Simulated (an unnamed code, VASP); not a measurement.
## Two plane-wave programs on Ga3Sb2As

The input INCAR:

```
SYSTEM = Ga3Sb2As
PREC = Accurate
ENCUT = 600
EDIFF = 1E-6
ISMEAR = 0
SIGMA = 0.1
LREAL = .FALSE.
LASPH = .TRUE.
NELM = 80
ALGO = Normal
ISIF = 3
LWAVE = .FALSE.
LCHARG = .FALSE.
GGA = PE
IBRION = 2
NSW = 90
EDIFFG = -0.04
```

Contents of KPOINTS:

```
regular mesh
0
G
  6 6 1
  0 0 0
```

Contents of POSCAR:

```
Ga3Sb2As
1.0
    4.0251217500      0.0000000000      0.0000000000
   -2.0125608700      3.4858576900      0.0000000000
    0.0000000000      0.0000000000     19.9143293800
Ga Sb As
6 4 2
Direct
    0.3333333300      0.6666666700      0.3333280300
    0.3333333300      0.6666666700      0.6666613600
    0.3333333300      0.6666666700      0.9999947000
    0.6666666700      0.3333333300      0.1666613600
    0.6666666700      0.3333333300      0.4999947000
    0.6666666700      0.3333333300      0.8333280300
    0.3333333300      0.6666666700      0.1246719700
    0.3333333300      0.6666666700      0.7913386300
    0.6666666700      0.3333333300      0.2913386300
    0.6666666700      0.3333333300      0.6246719700
    0.3333333300      0.6666666700      0.4580053000
    0.6666666700      0.3333333300      0.9580053000
```

Input for the unnamed code:

```yaml
crystal:
  lattice:
    - [4.02512175, 0.0, 0.0]
    - [-2.01256087, 3.48585769, 0.0]
    - [0.0, 0.0, 19.91432938]
  atoms:
    - { symbol: Ga, position: [0.33333333, 0.66666667, 0.33332803] }
    - { symbol: Ga, position: [0.33333333, 0.66666667, 0.66666136] }
    - { symbol: Ga, position: [0.33333333, 0.66666667, 0.9999947] }
    - { symbol: Ga, position: [0.66666667, 0.33333333, 0.16666136] }
    - { symbol: Ga, position: [0.66666667, 0.33333333, 0.4999947] }
    - { symbol: Ga, position: [0.66666667, 0.33333333, 0.83332803] }
    - { symbol: Sb, position: [0.33333333, 0.66666667, 0.12467197] }
    - { symbol: Sb, position: [0.33333333, 0.66666667, 0.79133863] }
    - { symbol: Sb, position: [0.66666667, 0.33333333, 0.29133863] }
    - { symbol: Sb, position: [0.66666667, 0.33333333, 0.62467197] }
    - { symbol: As, position: [0.33333333, 0.66666667, 0.4580053] }
    - { symbol: As, position: [0.66666667, 0.33333333, 0.9580053] }
basis:
  ecutwfc: 420
kpoints:
  mp_grid: { grid: [6, 6, 1] }
hamiltonian:
  xc: pbe
scf:
  occupations: { method: gaussian, width: 0.1 }
  lower_state_search: "off"
output:
  forces: true
  stress: true
  eigenvalues: true
relax:
  adjacent_minimum: "off"
  f_tol: 0.04
  max_steps: 70
  cell: { stress_tol: 0.4 }
```

Alike in both runs: task relaxation of cell and atoms; functional PBE; k mesh 6 × 6 × 1; occupations gaussian, width 0.1 eV; no spin polarisation.

```csv
,VASP,unnamed code
version,VASP 6.6.1,unnamed code
potentials or method,"VASP PAW PBE potentials, release 64 (Ga_d, Sb, As), cutoff 600 eV","scalar-relativistic, plane waves, PAW"
valence electrons in the cell,108,168
```

```tsv
	VASP	unnamed code	unnamed code less VASP
gap on the k mesh at the Fermi level, each at its own relaxed structure (eV)	0.22	0.22	-0.003
relaxed volume (Å³/atom)	27.94	27.88	-0.059
relaxed length of the cell vector where the two differ most in proportion (Å)	4.282	4.277	-0.0047
```

VASP's potentials hold 108 valence electrons a cell and the unnamed code's 168, so a difference there can come from the potentials and not from the codes.

Neither program's run includes spin-orbit coupling. Noted on VASP's run: the volume moved by over 15 %.

Time and hardware:

|  | unnamed code | VASP |
| --- | --- | --- |
| wall time | 5.1 min | not given |
| run on | 1 thread | 1 core |
| processor | AMD EPYC (Zen 3) | Intel Xeon 8259CL |
| launch command | `dft run input.yaml --threads 1 --pin off --max-ram 2560MiB --backend cpu --events-out ev --progress --plain --runs-dir out` | `mpirun -np 1 vasp_std > vasp.out` |

Each run was timed once on a shared host, so it is rough. The unnamed code's time covers its whole relaxation, of 5 steps. The unnamed code was a development build.
